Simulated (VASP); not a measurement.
Set up this calculation in VASP 6.6.1, as the native input.

```yaml
Task: single point
Functional: PBEsol
Potentials_or_basis: VASP PAW PBE potentials, release 64 (Sn_d, Te)
Cutoff: 500 eV
k_mesh: 4 × 4 × 4
Occupations: fermi-dirac, width 0.05 eV
Spin: no spin polarisation
Dipole_correction: no
Further_INCAR_settings: ALGO = Normal; EDIFF = 1e-06; NBANDS = 17
```

The structure of SnTe lies in POSCAR:

```
SnTe
1.0
   -0.0965600000      3.6660900000      3.5651100000
    3.4024600000      0.0587000000      3.4098500000
    3.5745200000      3.6828900000     -0.1133600000
Sn Te
1 1
Direct
    0.9930709050      0.0105077719      0.9971972007
    0.7534500000      0.7535400000      0.7472100000
```

These files were run (other wordings do the same):

INCAR

```
PREC     = Accurate       # precision mode
ENCUT    = 500            # plane-wave cutoff, eV
EDIFF    = 1E-6           # SCF threshold, eV
ISMEAR   = -1             # smearing method
SIGMA    = 0.05           # smearing width, eV
LREAL    = False          # projectors in reciprocal space
LASPH    = True           # aspherical terms in the spheres
NELM     = 120            # most SCF steps
ALGO     = Normal         # electronic algorithm
ISIF     = 2              # what is computed and relaxed
LWAVE    = False          # write WAVECAR
LCHARG   = True           # write CHGCAR
GGA      = PS             # functional
LELF     = True           # ELF
LVHAR    = True         
NBANDS   = 17             # bands
GGA_COMPAT= False
```

KPOINTS

```
regular mesh
0
Gamma
  4 4 4
```

Potentials or basis: VASP PAW PBE potentials, release 64 (Sn_d, Te).

Launch:

```bash
$ cat potpaw_PBE.64/Sn_d/POTCAR potpaw_PBE.64/Te/POTCAR > POTCAR
$ mpirun -np 1 vasp_std > vasp.out
```

Results of the run:

- Pressure: -0.9 GPa
- Largest force: 0.365 eV/Å
- Band gap on the k mesh: zero (bands 10 and 11 overlap by 0.06 eV)

Caveat: the k points lie up to 0.40 Å⁻¹ apart; semilocal functionals underestimate gaps, and a narrow one can read as zero; the PAW data sets were made with another functional, which shifts forces and pressure a little; spin-orbit coupling is left out, which moves the levels of the heavy elements.

It took 50 s on 1 thread of Intel Xeon 8481C, with other jobs on the host, peak memory 0.25 GiB.
